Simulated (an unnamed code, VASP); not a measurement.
One calculation of GaAs, two programs

```
Ga As
1.0
    -0.02264    2.83518    2.85781
     2.83518   -0.02264    2.85781
     2.81254    2.81254    0.00000
Ga As
1 1
Direct
  0.99895 0.99895 0.00105
  0.25105 0.25105 0.24895
```

Change from the starting cell: strained cell.

Alike in both runs: functional PBEsol; k mesh 10 × 10 × 10; occupations gaussian, width 0.02 eV; no spin polarisation.

The unnamed code relaxed the structure, and its values are those at the end. VASP's run is a single point on that final structure, the one shown.

|  | VASP | unnamed code |
| --- | --- | --- |
| version | VASP 6.6.1 | unnamed code |
| potentials or method | VASP PAW PBE potentials, release 64 (Ga_d, As) | scalar-relativistic, plane waves, PAW |
| plane-wave cutoff (eV) | 500 | 420 |
| valence electrons in the cell | 18 | 28 |

```tsv
	VASP	unnamed code	unnamed code less VASP
gap on the k mesh at the Fermi level (eV)	0.25	0.24	-0.013
least direct gap on the mesh (eV)	0.25	0.24	-0.013
pressure (GPa)	-0.8	-0.9	-0.14
```

VASP's potentials were made for PBE, not for PBEsol. With one functional, cell and mesh, what is left measures potentials, basis and numerics. VASP's potentials hold 18 valence electrons a cell and the unnamed code's 28, so a difference there can come from the potentials and not from the codes. The unnamed code's warnings: stress scf threshold loose.

Cost of the runs:

- unnamed code: 12 s of wall time on 4 threads of an Arm Neoverse V2, started by `dft run input.yaml --threads 4 --pin off --max-ram 10240MiB --backend cpu --events-out ev --progress --plain --runs-dir out`.

Each run was timed once on a shared host, so it is rough. The unnamed code's time covers its whole relaxation, of 4 steps. The unnamed code was a development build. These times show the scale of the cost.
